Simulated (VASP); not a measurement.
# Sr2AlPd2 (Fdd2) in VASP: single point with PBEsol

Aim: the single point of Sr2AlPd2 with PBEsol.

Program: VASP 6.6.1. These are calculated values, not measurements. Logs are shortened: lines on timing, memory, paths and dates and some standing lists are left out, and cuts for length are marked.

### 1 The cell of the first run

Symmetry: Fdd2, No. 43, orthorhombic system. Conventional cell: a = 10.415 Å, b = 15.582 Å, c = 6.044 Å, α = 90.00°, β = 90.00°, γ = 90.00°. Sr (site symmetry 1) has 6 Pd at 3.18 to 3.32 Å and 4 Al at 3.46 to 3.69 Å and 7 Sr at 3.80 to 4.27 Å within 4.3 Å. Al (site symmetry 2) has 4 Pd at 2.55 to 2.57 Å and 8 Sr at 3.46 to 3.69 Å within 3.7 Å. Within 3.4 Å of Pd (site symmetry 1) lie 2 Al at 2.55 to 2.57 Å and 2 Pd at 3.01 Å and 6 Sr at 3.18 to 3.32 Å.

### 2 Single point, PBEsol

Contents of INCAR:

```
SYSTEM = Sr2AlPd2
PREC = Accurate ; ENCUT = 500
EDIFF = 1E-6 ; ISMEAR = 0
SIGMA = 0.1 ; LREAL = .False.
LASPH = .True. ; NELM = 120
ALGO = Normal ; ISIF = 2
LWAVE = .False. ; LCHARG = .False.
GGA = PS ; NBANDS = 54
GGA_COMPAT = .False.
```

Contents of KPOINTS:

```
Automatic mesh
0
Gamma
  4 4 4
  0 0 0
```

Contents of POSCAR:

```
Sr2AlPd2
1.0
    0.0000000000      7.7912000000      3.0218500000
    5.2072500000      0.0000000000      3.0218500000
    5.2072500000      7.7912000000      0.0000000000
Sr Al Pd
4 2 4
Direct
    0.2596800000      0.6936200000      0.6416000000
    0.6936200000      0.2596800000      0.4051000000
    0.8449000000      0.6084000000      0.5563800000
    0.6084000000      0.8449000000      0.9903200000
    0.0000000000      0.0000000000      0.0000000000
    0.2500000000      0.2500000000      0.2500000000
    0.6864200000      0.2535800000      0.0690000000
    0.2535800000      0.6864200000      0.9910000000
    0.2590000000      0.1810000000      0.9964200000
    0.1810000000      0.2590000000      0.5635800000
```

Potentials or basis: VASP PAW PBE potentials, release 64 (Sr_sv, Al, Pd).

The run is started by

```bash
$ cat potpaw_PBE.64/Sr_sv/POTCAR potpaw_PBE.64/Al/POTCAR potpaw_PBE.64/Pd/POTCAR > POTCAR
$ mpirun -np 1 vasp_std > vasp.out
```

OUTCAR:

```text
SYSTEM = Sr2AlPd2
   PREC = Accurate
   ENCUT = 500
   EDIFF = 1E-6
   ISMEAR = 0
   LREAL = .False.
   LASPH = .True.
   NELM = 120
   ISIF = 2
   GGA = PS

 ion  position               nearest neighbor table
   1  0.260  0.694  0.642-  10 3.18   7 3.19   8 3.21   7 3.27   9 3.27  10 3.32   5 3.46   5 3.55
                             6 3.64   5 3.69   2 3.80   2 3.80   2 3.82   4 3.82   4 3.82   3 4.27
   2  0.694  0.260  0.405-   9 3.18   8 3.19   7 3.21   8 3.27  10 3.27   9 3.32   5 3.46   5 3.55
                             6 3.64   5 3.69   1 3.80   1 3.80   1 3.82   3 3.82   3 3.82   4 4.27
   3  0.845  0.608  0.556-   8 3.18   9 3.19  10 3.21   9 3.27   7 3.27   8 3.32   6 3.46   6 3.55
                             5 3.64   6 3.69   4 3.80   4 3.80   4 3.82   2 3.82   2 3.82   1 4.27
   4  0.608  0.845  0.990-   7 3.18  10 3.19   9 3.21  10 3.27   8 3.27   7 3.32   6 3.46   6 3.55
                             5 3.64   6 3.69   3 3.80   3 3.80   3 3.82   1 3.82   1 3.82   2 4.27
   5  0.000  0.000  0.000-   7 2.55   8 2.55   9 2.57  10 2.57   2 3.46   1 3.46   1 3.55   2 3.55
                             3 3.64   4 3.64   2 3.69   1 3.69
   6  0.250  0.250  0.250-   9 2.55  10 2.55   7 2.57   8 2.57   3 3.46   4 3.46   3 3.55   4 3.55
                             1 3.64   2 3.64   4 3.69   3 3.69
   7  0.686  0.254  0.069-   5 2.55   6 2.57  10 3.01  10 3.01   4 3.18   1 3.19   2 3.21   1 3.27
                             3 3.27   4 3.32
   8  0.254  0.686  0.991-   5 2.55   6 2.57   9 3.01   9 3.01   3 3.18   2 3.19   1 3.21   2 3.27
                             4 3.27   3 3.32
   9  0.259  0.181  0.996-   6 2.55   5 2.57   8 3.01   8 3.01   2 3.18   3 3.19   4 3.21   3 3.27
                             1 3.27   2 3.32
  10  0.181  0.259  0.564-   6 2.55   5 2.57   7 3.01   7 3.01   1 3.18   4 3.19   3 3.21   4 3.27
                             2 3.27   1 3.32

  LATTYP: Found a face centered orthorhombic cell.
 ALAT       =     6.0437000000
 B/A-ratio  =     1.7231993646
 C/A-ratio  =     2.5782881348

  Lattice vectors:

 A1 = (   5.2072500000,   7.7912000000,   0.0000000000)
 A2 = (   0.0000000000,   7.7912000000,   3.0218500000)
 A3 = (   5.2072500000,   0.0000000000,   3.0218500000)

Analysis of symmetry for initial positions (statically):
=====================================================================
 Subroutine PRICEL returns:
 Original cell was already a primitive cell.

 Routine SETGRP: Setting up the symmetry group for a
 face centered orthorhombic supercell.

 Subroutine GETGRP returns: Found  4 space group operations
 (whereof  2 operations were pure point group operations)
 out of a pool of  8 trial point group operations.

The static configuration has the point symmetry C_2 .
 The point group associated with its full space group is C_2v.

Analysis of symmetry for dynamics (positions and initial velocities):
=====================================================================
 Subroutine PRICEL returns:
[... 136 lines left out ...]
   IALGO  =     38    algorithm
   IMIX   =      4    mixing-type and parameters
     AMIX     =   0.40;   BMIX     =  1.00
     AMIX_MAG =   1.60;   BMIX_MAG =  1.00
  volume/ion in A,a.u.               =      24.52       165.47
  Fermi-wavevector in a.u.,A,eV,Ry     =   1.154523  2.181731 18.135509  1.332922
  Thomas-Fermi vector in A             =   2.291158
   LORBIT       =      0    0 simple, 1 ext, 2 COOP (PROOUT), +10 PAW based schemes
   GGA     = PS    functional components
   LHFCALC =     F    Hartree Fock is set to
   AEXX    =    0.0000 exact exchange contribution
   IVDW    =     0    specifies the selected vdW correction
   LEPSILON=     F    determine dielectric tensor
   LRPA    =     F    only Hartree local field effects (RPA)
 non-spin polarized calculation
 Gauss-broadening in eV      SIGMA  =   0.10
  energy-cutoff  :      500.00
  volume of cell :      245.20
 maximum number of plane-waves:      6252
 NGX is ok and might be reduce to    64
   NGX = 31   NGY = 21   NGZ = 35

 number of electron      86.0000001 magnetization

 Free energy of the ion-electron system (eV)
  ---------------------------------------------------
  ext. energy  EPLUGINS =         0.00000000
  ---------------------------------------------------
  free energy    TOTEN  =       -45.79210832 eV

  energy without entropy =      -45.76692131  energy(sigma->0) =      -45.77951482

 E-fermi :   4.8978     XC(G=0): -10.0179

 val. band max:        4.8876711702   @ k =   0.2500   0.0000   0.2500
 cond. band min:       4.9513564658   @ k =   0.5000  -0.0000   0.2500
 fundamental gap:      0.0636852956
 Fermi energy:         4.8977863961

 k-point     1 :       0.0000    0.0000    0.0000
  band No.  band energies     occupation
      1     -30.4132      2.00000
      2     -30.3857      2.00000
      3     -30.3737      2.00000
      4     -30.3573      2.00000
      5     -12.6923      2.00000
      6     -12.6234      2.00000
[... 1015 lines left out ...]
     53       7.6578      0.00000
     54       7.6578      0.00000

------------------------ aborting loop because EDIFF is reached ----------------------------------------

  FORCE on cell =-STRESS in cart. coord.  units (eV):
  Direction    XX          YY          ZZ          XY          YZ          ZX
  --------------------------------------------------------------------------------------
  -------------------------------------------------------------------------------------
  Total       -3.0963381     -1.7805217     -1.9904213      0.0000000      0.0000000      0.0000000
  in kB      -20.2322082    -11.6343514    -13.0058850      0.0000000      0.0000000      0.0000000
  external PRESSURE =     -14.9574815 kB  Pullay stress =       0.0000000 kB

 VOLUME and BASIS-vectors are now :
 -----------------------------------------------------------------------------
  energy-cutoff  :      500.00
  volume of cell :      245.20
      direct lattice vectors                 reciprocal lattice vectors
     0.000000000  7.791200000  3.021850000    -0.096019972  0.064174967  0.165461555
     5.207250000  0.000000000  3.021850000     0.096019972 -0.064174967  0.165461555
     5.207250000  7.791200000  0.000000000     0.096019972  0.064174967 -0.165461555

 POSITION                                       TOTAL-FORCE (eV/Angst)
 -----------------------------------------------------------------------------------
      6.95282      7.02205      2.88073         0.017521      0.018528      0.013008
      3.46168      8.56035      2.88073        -0.017521     -0.018528      0.013008
      6.06530     10.91765      4.39165        -0.017521      0.018528      0.013008
      9.55645     12.45595      4.39165         0.017521     -0.018528      0.013008
      0.00000      0.00000      0.00000        -0.000000      0.000000      0.066925
      2.60363      3.89560      1.51093        -0.000000      0.000000      0.066925
      1.67975      5.88563      2.84054        -0.033005      0.023411     -0.046470
      8.73475      9.69677      2.84054         0.033005     -0.023411     -0.046470
      6.13112      9.78123      1.32961         0.033005      0.023411     -0.046470
      4.28338      5.80117      1.32961        -0.033005     -0.023411     -0.046470
 -----------------------------------------------------------------------------------
    total drift:                               -0.000005     -0.000001     -0.000190

  FREE ENERGIE OF THE ION-ELECTRON SYSTEM (eV)
  ---------------------------------------------------
  free  energy   TOTEN  =       -45.7921083250 eV

  energy  without entropy=      -45.7669213116  energy(sigma->0) =      -45.77951482
```

Wall time 12 min (1 thread of Intel Xeon 8481C, shared host); peak memory 0.6 GiB.

What came out:

| Item | Value |
| --- | --- |
| Free energy | -45.7921 eV |
| Pressure | -1.5 GPa |
| Largest force | 0.067 eV/Å |
| Band gap on the k mesh | zero (bands 43 and 44 overlap by 0.78 eV) |

Forces in eV/Å, atoms in the order of the input:
```
Sr   0.018  0.019  0.013
Sr  -0.018 -0.019  0.013
Sr  -0.018  0.019  0.013
Sr   0.018 -0.019  0.013
Al   0.000  0.000  0.067
Al   0.000  0.000  0.067
Pd  -0.033  0.023 -0.046
Pd   0.033 -0.023 -0.046
Pd   0.033  0.023 -0.046
Pd  -0.033 -0.023 -0.046
```

Levels at points of the mesh, in eV from the Fermi level:
| k point | band 41 | band 42 | band 43 | band 44 | band 45 | band 46 |
| --- | --- | --- | --- | --- | --- | --- |
| (0.00, 0.00, 0.00) | -0.22 | 0.06 | 0.10 | 0.36 | 0.39 | 0.62 |
| (0.50, 0.00, 0.00) | -1.13 | -0.47 | -0.38 | 0.26 | 0.60 | 0.71 |
| (0.50, 0.50, 0.00) | -0.80 | -0.80 | 0.37 | 0.37 | 0.63 | 0.63 |
| (0.50, 0.00, 0.50) | -0.22 | -0.22 | 0.12 | 0.12 | 0.67 | 0.67 |
| (0.00, 0.50, 0.50) | -1.18 | -1.18 | -0.02 | -0.02 | 0.10 | 0.10 |

Caveat: the PAW data sets were made with another functional, which shifts forces and pressure a little.

The gap in the log of VASP goes by the Fermi energy; the results here count the filled bands.